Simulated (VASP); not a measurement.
A run of VASP 6.6.1 is set up as follows.

Contents of INCAR:

```
SYSTEM = PrHRh3
  ALGO = Normal
  EDIFF = 1E-7
  EDIFFG = -0.08
  ENCUT = 500
  GGA = PE
  GGA_COMPAT = .FALSE.
  IBRION = 2
  ISIF = 3
  ISMEAR = 0
  LASPH = .TRUE.
  LCHARG = .FALSE.
  LMAXMIX = 6
  LREAL = .FALSE.
  LWAVE = .FALSE.
  NELM = 200
  NELMIN = 4
  NSW = 36
  PREC = Accurate
  SIGMA = 0.2
```

The input KPOINTS:

```
k-points
0
G
  4 4 3
  0 0 0
```

Contents of POSCAR:

```
PrHRh3
1.0
    5.5963961200      0.0000000000      0.0000000000
   -2.7981980600      4.8466212100      0.0000000000
    0.0000000000      0.0000000000      5.5810678300
Pr H Rh
2 2 6
Direct
    0.0000000000      0.0000000000      0.5000000000
    0.0000000000      0.0000000000      0.0000000000
    0.6666666700      0.3333333300      0.5000000000
    0.3333333300      0.6666666700      0.5000000000
    0.5000000000      0.5000000000      0.7580210600
    0.0000000000      0.5000000000      0.7580210600
    0.5000000000      0.0000000000      0.7580210600
    0.0000000000      0.5000000000      0.2419789400
    0.5000000000      0.5000000000      0.2419789400
    0.5000000000      0.0000000000      0.2419789400
```

Potentials or basis: VASP PAW PBE potentials, release 64 (Pr_3, H, Rh_pv), 4f in core.

Run with:

```sh
$ cat potpaw_PBE.64/Pr_3/POTCAR potpaw_PBE.64/H/POTCAR potpaw_PBE.64/Rh_pv/POTCAR > POTCAR
$ mpirun -np 1 vasp_std > vasp.out
```

Estimate the band gap on the k mesh.

zero (bands 57 and 58 overlap by 0.47 eV).

Predict the space group after relaxing (to 0.1 Å).

P6/mmm (No. 191).

Stress tensor (GPa, compression positive):
```
 0.45  0.00  0.00
 0.00  0.45  0.00
 0.00  0.00 -0.37
```

Caveat: the k points lie up to 0.34 Å⁻¹ apart in the final cell; spin-orbit coupling is left out, which moves the levels of the heavy elements; the 4f electrons are frozen in the core, so they carry no moment and show no levels. Spin polarisation is off, so any magnetic state and its effect on volume and gap are missing.

Run time: the PBE cell relaxation behind this (10 atoms in its input) took 6.4 min of wall time on one MPI rank of Intel Xeon 6975P-C (Granite Rapids). The host was shared with other jobs, which can slow a run.
